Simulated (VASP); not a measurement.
Crystal: TiTe.

```xyz
2
Lattice="0.0000 3.0501 3.0501 3.0501 0.0000 3.0501 3.0501 3.0501 0.0000" Properties=species:S:1:pos:R:3 pbc="T T T"
Ti    3.0501    3.0501    3.0501
Te    0.0000    0.0000    0.0000
```

Base run:

```yaml
Program: VASP 6.6.1
Functional: LDA
Potentials_or_basis: VASP PAW LDA potentials, release 64 (Ti_sv, Te)
Cutoff: 500 eV
k_mesh: 5 × 5 × 5
Occupations: gaussian, width 0.05 eV
Spin: collinear spin
Starting_moments: "[1.86, -0.07] μB"
Hubbard_terms: Ti d U = 1.0 eV
```

Its results: pressure -11.0 GPa.

Task: The run is repeated on the same cell with these changes: spin from collinear spin to no spin polarisation; further incar settings from ALGO = Normal; EDIFF = 1e-06; NBANDS = 20 to ALGO = Normal; EDIFF = 1e-06; NBANDS = 16. What comes out?

Result: Pressure -14.4 GPa.

Caveats: the cell stands under tension; the U is typed as a test and isn't derived for this compound; U without spin polarisation on a metal has little footing (at least some runs).

Of two timed runs behind this (LDA+U single point; inputs of 2 atoms), the shorter took 6.6 s of wall time and the longer 27 s, on one MPI rank of Intel Xeon 8481C. Launch command: `mpirun -np 1 vasp_std > vasp.out`. The hosts were shared with other jobs.
